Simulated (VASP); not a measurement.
# Ru (P6_3/mmc) in VASP: notebook, part 2 of 2

VASP 6.6.1. The steps go on from the part before.

### 3 Vibrations by perturbation theory, PBEsol

This run uses another cell than the first one, of 13.33 Å³/atom.

Input file INCAR:

```
ALGO     = Normal         # electronic algorithm
EDIFF    = 1E-8           # SCF threshold, eV
ENCUT    = 520            # plane-wave cutoff, eV
GGA      = PS             # functional
IBRION   = 8              # ionic algorithm
ISIF     = 2              # what is computed and relaxed
ISMEAR   = -1             # smearing method
LASPH    = T              # aspherical terms in the spheres
LCHARG   = F              # write CHGCAR
LREAL    = F              # projectors in reciprocal space
LWAVE    = F              # write WAVECAR
NELM     = 100            # most SCF steps
NSW      = 1              # ionic steps
PREC     = Accurate       # precision mode
SIGMA    = 0.1            # smearing width, eV
```

Input file KPOINTS:

```
k-points
0
Gamma
  16 16 10
```

Input file POSCAR:

```
Ru
1.0
    2.6913848622      0.0000000000      0.0000000000
   -1.3456924311      2.3308076620      0.0000000000
    0.0000000000      0.0000000000      4.2484265151
Ru
2
Direct
    0.3333333333      0.6666666667      0.2500000000
    0.6666666667      0.3333333333      0.7500000000
```

Potentials or basis: VASP PAW PBE potentials, release 64 (Ru_pv).

Command:

```console
cat potpaw_PBE.64/Ru_pv/POTCAR > POTCAR
mpirun -np 1 vasp_std > vasp.out
```

OUTCAR:

```text
EDIFF = 1E-8
   ENCUT = 520
   GGA = PS
   IBRION = 8
   ISIF = 2
   ISMEAR = -1
   LASPH = T
   LREAL = F
   NELM = 100
   NSW = 1
   PREC = Accurate

 ion  position               nearest neighbor table
   1  0.333  0.667  0.250-   2 2.63   2 2.63   2 2.63   2 2.63   2 2.63   2 2.63
   2  0.667  0.333  0.750-   1 2.63   1 2.63   1 2.63   1 2.63   1 2.63   1 2.63

  LATTYP: Found a hexagonal cell.
 ALAT       =     2.6913848622
 C/A-ratio  =     1.5785280562

  Lattice vectors:

 A1 = (   2.6913848622,   0.0000000000,   0.0000000000)
 A2 = (  -1.3456924311,   2.3308076620,   0.0000000000)
 A3 = (   0.0000000000,   0.0000000000,   4.2484265151)

Analysis of symmetry for initial positions (statically):
=====================================================================
 Subroutine PRICEL returns:
 Original cell was already a primitive cell.

 Routine SETGRP: Setting up the symmetry group for a
 hexagonal supercell.

 Subroutine GETGRP returns: Found 24 space group operations
 (whereof 12 operations were pure point group operations)
 out of a pool of 24 trial point group operations.

The static configuration has the point symmetry D_3d.
 The point group associated with its full space group is D_6h.

Analysis of symmetry for dynamics (positions and initial velocities):
=====================================================================
 Subroutine PRICEL returns:
 Original cell was already a primitive cell.

 Routine SETGRP: Setting up the symmetry group for a
 hexagonal supercell.

 Subroutine GETGRP returns: Found 24 space group operations
 (whereof 12 operations were pure point group operations)
 out of a pool of 24 trial point group operations.

The dynamic configuration has the point symmetry D_3d.
 The point group associated with its full space group is D_6h.

 Subroutine INISYM returns: Found 24 space group operations
 (whereof 12 operations are pure point group operations),
 and found     1 'primitive' translations

----------------------------------------------------------------------------------------

                                     Primitive cell

  volume of cell :      26.6508

  direct lattice vectors                    reciprocal lattice vectors
     2.691384862  0.000000000  0.000000000     0.371555928  0.214517915  0.000000000
    -1.345692431  2.330807662  0.000000000     0.000000000  0.429035830  0.000000000
     0.000000000  0.000000000  4.248426515     0.000000000  0.000000000  0.235381263

  length of vectors
     2.691384862  2.691384862  4.248426515     0.429035830  0.429035830  0.235381263

  position of ions in fractional coordinates (direct lattice)
     0.333333333  0.666666667  0.250000000
     0.666666667  0.333333333  0.750000000

  ion indices of the primitive-cell ions
[... 635 lines left out ...]

 [... further k-points ...]

------------------------ aborting loop because EDIFF is reached ----------------------------------------

  FORCE on cell =-STRESS in cart. coord.  units (eV):
  Direction    XX          YY          ZZ          XY          YZ          ZX
  --------------------------------------------------------------------------------------
  -------------------------------------------------------------------------------------
  Total       -0.0085358     -0.0085358     -0.0039213     -0.0000000      0.0000000     -0.0000000
  in kB       -0.5131502     -0.5131502     -0.2357355     -0.0000000      0.0000000     -0.0000000
  external PRESSURE =      -0.4206786 kB  Pullay stress =       0.0000000 kB

 VOLUME and BASIS-vectors are now :
 -----------------------------------------------------------------------------
  energy-cutoff  :      520.00
  volume of cell :       26.65
      direct lattice vectors                 reciprocal lattice vectors
     2.691384862  0.000000000  0.000000000     0.371555928  0.214517915  0.000000000
    -1.345692431  2.330807662  0.000000000     0.000000000  0.429035830  0.000000000
     0.000000000  0.000000000  4.248426515     0.000000000  0.000000000  0.235381263

 POSITION                                       TOTAL-FORCE (eV/Angst)
 -----------------------------------------------------------------------------------
     -0.00000      1.55387      1.06211         0.000000     -0.000000      0.000000
      1.34569      0.77694      3.18632        -0.000000      0.000000      0.000000
 -----------------------------------------------------------------------------------
    total drift:                                0.000000     -0.000000      0.000000

  FREE ENERGIE OF THE ION-ELECTRON SYSTEM (eV)
  ---------------------------------------------------
  free  energy   TOTEN  =       -20.3677966924 eV

  energy  without entropy=      -20.3158497347  energy(sigma->0) =      -20.34182321

[... ionic steps 2 to 3 ...]

--------------------------------------- Ionic step        4  -------------------------------------------

------------------------ aborting loop because EDIFF is reached ----------------------------------------

[... ionic steps 5 to 5 ...]

--------------------------------------- Ionic step        6  -------------------------------------------

 Free energy of the ion-electron system (eV)
  ---------------------------------------------------
  ---------------------------------------------------
  free energy    TOTEN  =        -0.74278955 eV

  energy without entropy =       -0.74278955

------------------------ aborting loop because EDIFF is reached ----------------------------------------

 INTERNAL STRAIN TENSOR  FOR ION    1  DIRECTION 3   (eV/Angst):
 -----------------------------------------------------------------------------
    -0.06124  0.00000  0.00000
     0.00000 -0.06124 -0.00000
    -0.00000  0.00000  0.12939

 INTERNAL STRAIN TENSOR FOR ION    2 for displacements in x,y,z  (eV/Angst):
          X           Y           Z          XY          YZ          ZX
  --------------------------------------------------------------------------------
  x    -0.00000     0.00000     0.00000     3.12388     0.00000     0.00000
  y     3.12388    -3.12388    -0.00000    -0.00000     0.00000     0.00000
  z     0.00000     0.00000     0.00000     0.00000    -0.00000    -0.00000

 SECOND DERIVATIVES (NOT SYMMETRIZED)
 ------------------------------------
               1X          1Y          1Z          2X          2Y          2Z
  1X    -7.628543    0.000000    0.000000    7.628543    0.000000    0.000000
  1Y    -0.000000   -7.628543    0.000000    0.000000    7.628543    0.000000
  1Z     0.000000    0.000000  -12.788537    0.000000    0.000000   12.788537
  2X     7.628543    0.000000    0.000000   -7.628543    0.000000    0.000000
  2Y     0.000000    7.628543    0.000000   -0.000000   -7.628543    0.000000
  2Z     0.000000    0.000000   12.788537    0.000000    0.000000  -12.788537

 Eigenvectors and eigenvalues of the dynamical matrix
 ----------------------------------------------------

   1 f  =    7.864390 THz    49.413417 2PiTHz  262.327798 cm-1    32.524487 meV
             X         Y         Z           dx          dy          dz
     -0.000000  1.553872  1.062107     0.000000   -0.000000    0.707107
      1.345692  0.776936  3.186320     0.000000   -0.000000   -0.707107
[... 11 lines left out ...]
   4 f  =    0.000000 THz     0.000001 2PiTHz    0.000004 cm-1     0.000000 meV
             X         Y         Z           dx          dy          dz
     -0.000000  1.553872  1.062107     0.680797    0.041589   -0.186511
      1.345692  0.776936  3.186320     0.680797    0.041589   -0.186511

   5 f/i=    0.000000 THz     0.000001 2PiTHz    0.000003 cm-1     0.000000 meV
             X         Y         Z           dx          dy          dz
     -0.000000  1.553872  1.062107    -0.191085    0.153682   -0.663226
      1.345692  0.776936  3.186320    -0.191085    0.153682   -0.663226

   6 f/i=    0.000000 THz     0.000001 2PiTHz    0.000005 cm-1     0.000001 meV
             X         Y         Z           dx          dy          dz
     -0.000000  1.553872  1.062107    -0.001528   -0.688950   -0.159203
      1.345692  0.776936  3.186320    -0.001528   -0.688950   -0.159203

--------------------------------------------------------------------------------------------------------

 ELASTIC MODULI CONTR FROM IONIC RELAXATION (kBar)
 Direction    XX          YY          ZZ          XY          YZ          ZX
 --------------------------------------------------------------------------------
 XX         -76.9038     76.9038      0.0000      0.0000     -0.0000     -0.0000
 YY          76.9038    -76.9038     -0.0000     -0.0000      0.0000      0.0000
 ZZ           0.0000     -0.0000     -0.0000     -0.0000      0.0000      0.0000
 XY           0.0000     -0.0000     -0.0000    -76.9038      0.0000      0.0000
 YZ          -0.0000      0.0000      0.0000     -0.0000     -0.0000     -0.0000
 ZX          -0.0000      0.0000      0.0000     -0.0000     -0.0000     -0.0000
 --------------------------------------------------------------------------------
```

Wall time 7.2 min (1 thread of Intel Xeon 6975P-C (Granite Rapids), shared host); peak memory 0.73 GiB.

What came out:

- Highest phonon frequency at Γ: 262 cm⁻¹

Phonon frequencies in cm⁻¹ (negative: imaginary):
```
              q point        frequencies
(0.000, 0.000, 0.000)  0 0 0 203 203 262
```

Caveat: the PAW data sets were made with another functional, which shifts forces and pressure a little.

### 4 Vibrations by perturbation theory, PBEsol (13.73 Å³/atom)

This run uses another cell than the first one, of 13.73 Å³/atom.

Input file INCAR:

```
SYSTEM = Ru
  PREC = Accurate
  ENCUT = 520
  EDIFF = 1E-8
  ISMEAR = -1
  SIGMA = 0.1
  LREAL = .FALSE.
  LASPH = .TRUE.
  NELM = 80
  ALGO = Normal
  ISIF = 2
  LWAVE = .FALSE.
  LCHARG = .FALSE.
  GGA = PS
  IBRION = 8
  NSW = 1
```

Input file KPOINTS:

```
regular mesh
0
G
  16 16 10
  0 0 0
```

Input file POSCAR:

```
Ru
1.0
    2.7180339702      0.0000000000      0.0000000000
   -1.3590169851      2.3538864665      0.0000000000
    0.0000000000      0.0000000000      4.2904928797
Ru
2
Direct
    0.3333333333      0.6666666667      0.2500000000
    0.6666666667      0.3333333333      0.7500000000
```

Potentials or basis: VASP PAW PBE potentials, release 64 (Ru_pv).

Command:

```console
cat potpaw_PBE.64/Ru_pv/POTCAR > POTCAR
mpirun -np 1 vasp_std > vasp.out
```

OUTCAR:

```text
SYSTEM = Ru
   PREC = Accurate
   ENCUT = 520
   EDIFF = 1E-8
   ISMEAR = -1
   LREAL = .FALSE.
   LASPH = .TRUE.
   NELM = 80
   ISIF = 2
   GGA = PS
   IBRION = 8
   NSW = 1

 ion  position               nearest neighbor table
   1  0.333  0.667  0.250-   2 2.66   2 2.66   2 2.66   2 2.66   2 2.66   2 2.66
   2  0.667  0.333  0.750-   1 2.66   1 2.66   1 2.66   1 2.66   1 2.66   1 2.66

  LATTYP: Found a hexagonal cell.
 ALAT       =     2.7180339702
 C/A-ratio  =     1.5785280562

  Lattice vectors:

 A1 = (   2.7180339702,   0.0000000000,   0.0000000000)
 A2 = (  -1.3590169851,   2.3538864665,   0.0000000000)
 A3 = (   0.0000000000,   0.0000000000,   4.2904928797)

Analysis of symmetry for initial positions (statically):
=====================================================================
 Subroutine PRICEL returns:
 Original cell was already a primitive cell.

 Routine SETGRP: Setting up the symmetry group for a
 hexagonal supercell.

 Subroutine GETGRP returns: Found 24 space group operations
 (whereof 12 operations were pure point group operations)
 out of a pool of 24 trial point group operations.

The static configuration has the point symmetry D_3d.
 The point group associated with its full space group is D_6h.

Analysis of symmetry for dynamics (positions and initial velocities):
=====================================================================
 Subroutine PRICEL returns:
 Original cell was already a primitive cell.

 Routine SETGRP: Setting up the symmetry group for a
 hexagonal supercell.
[... 691 lines left out ...]
 -----------------------------------------------------------------------------------
    total drift:                               -0.000000      0.000000     -0.000000

  FREE ENERGIE OF THE ION-ELECTRON SYSTEM (eV)
  ---------------------------------------------------
  free  energy   TOTEN  =       -20.3436917388 eV

  energy  without entropy=      -20.2891098189  energy(sigma->0) =      -20.31640078

[... ionic steps 2 to 3 ...]

--------------------------------------- Ionic step        4  -------------------------------------------

------------------------ aborting loop because EDIFF is reached ----------------------------------------

[... ionic steps 5 to 5 ...]

--------------------------------------- Ionic step        6  -------------------------------------------

 Free energy of the ion-electron system (eV)
  ---------------------------------------------------
  ---------------------------------------------------
  free energy    TOTEN  =        -0.74162408 eV

  energy without entropy =       -0.74162408

------------------------ aborting loop because EDIFF is reached ----------------------------------------

 INTERNAL STRAIN TENSOR  FOR ION    1  DIRECTION 3   (eV/Angst):
 -----------------------------------------------------------------------------
    -0.05984  0.00000  0.00000
     0.00000 -0.05984 -0.00000
     0.00000  0.00000  0.12623

 INTERNAL STRAIN TENSOR FOR ION    2 for displacements in x,y,z  (eV/Angst):
          X           Y           Z          XY          YZ          ZX
  --------------------------------------------------------------------------------
  x     0.00000     0.00000     0.00000     2.58354     0.00000     0.00000
  y     2.58354    -2.58354     0.00000    -0.00000     0.00000     0.00000
  z    -0.00000    -0.00000     0.00000     0.00000    -0.00000     0.00000

 SECOND DERIVATIVES (NOT SYMMETRIZED)
 ------------------------------------
               1X          1Y          1Z          2X          2Y          2Z
  1X    -6.970763    0.000000    0.000000    6.970763    0.000000    0.000000
  1Y    -0.000000   -6.970763    0.000000    0.000000    6.970763    0.000000
  1Z     0.000000   -0.000000  -10.699192    0.000000    0.000000   10.699192
  2X     6.970763    0.000000    0.000000   -6.970763    0.000000    0.000000
  2Y     0.000000    6.970763    0.000000   -0.000000   -6.970763    0.000000
  2Z     0.000000    0.000000   10.699192    0.000000   -0.000000  -10.699192

 Eigenvectors and eigenvalues of the dynamical matrix
 ----------------------------------------------------

   1 f  =    7.193331 THz    45.197035 2PiTHz  239.943711 cm-1    29.749215 meV
             X         Y         Z           dx          dy          dz
     -0.000000  1.569258  1.072623     0.000000    0.000000    0.707107
      1.359017  0.784629  3.217870     0.000000    0.000000   -0.707107
[... 21 lines left out ...]
   6 f  =    0.000000 THz     0.000000 2PiTHz    0.000000 cm-1     0.000000 meV
             X         Y         Z           dx          dy          dz
     -0.000000  1.569258  1.072623     0.000000    0.000000    0.707107
      1.359017  0.784629  3.217870     0.000000    0.000000    0.707107

--------------------------------------------------------------------------------------------------------

 ELASTIC MODULI CONTR FROM IONIC RELAXATION (kBar)
 Direction    XX          YY          ZZ          XY          YZ          ZX
 --------------------------------------------------------------------------------
 XX         -55.8872     55.8872      0.0000      0.0000     -0.0000      0.0000
 YY          55.8872    -55.8872      0.0000     -0.0000     -0.0000      0.0000
 ZZ           0.0000      0.0000     -0.0000     -0.0000      0.0000     -0.0000
 XY           0.0000     -0.0000     -0.0000    -55.8872      0.0000     -0.0000
 YZ          -0.0000     -0.0000      0.0000      0.0000     -0.0000      0.0000
 ZX           0.0000      0.0000     -0.0000     -0.0000      0.0000     -0.0000
 --------------------------------------------------------------------------------
```

stdout:

```text
POSCAR found type information on POSCAR Ru
 POSCAR found :  1 types and       2 ions
 scaLAPACK will be used
 -----------------------------------------------------------------------------
|                                                                             |
|                                                                             |
|     You enforced a specific xc type in the INCAR file but a different       |
|     I HOPE YOU KNOW WHAT YOU ARE DOING!                                     |
|                                                                             |
 -----------------------------------------------------------------------------

 LDA part: xc-table for (Slater+PW92), standard interpolation
 POSCAR, INCAR and KPOINTS ok, starting setup
 FFT: planning ... GRIDC
 FFT: planning ... GRID_SOFT
 FFT: planning ... GRID
 WAVECAR not read
 entering main loop
 Linear response reoptimize wavefunctions to high precision
 Linear response DOF=           2
 Linear response progress:
 first order change of Fermi-energy   0.24779E-05
 force on displaced ion       1 direction 1 :  -6.971   0.001   0.000
 Linear response progress:
 first order change of Fermi-energy   0.11086E-03
 force on displaced ion       1 direction 3 :   0.000   0.000 -10.699
 Linear response finished
```

Wall time 6.7 min (1 thread of Intel Xeon 6975P-C (Granite Rapids), shared host); peak memory 0.74 GiB.

Results:

```
Highest phonon frequency at Γ : 240 cm⁻¹
```

Phonon frequencies in cm⁻¹ (negative: imaginary):
```csv
q point,frequencies
"(0.000, 0.000, 0.000)",0 0 0 194 194 240
```

Caveat: the cell stands under pressure or tension, which shifts response properties; the PAW data sets were made with another functional, which shifts forces and pressure a little.
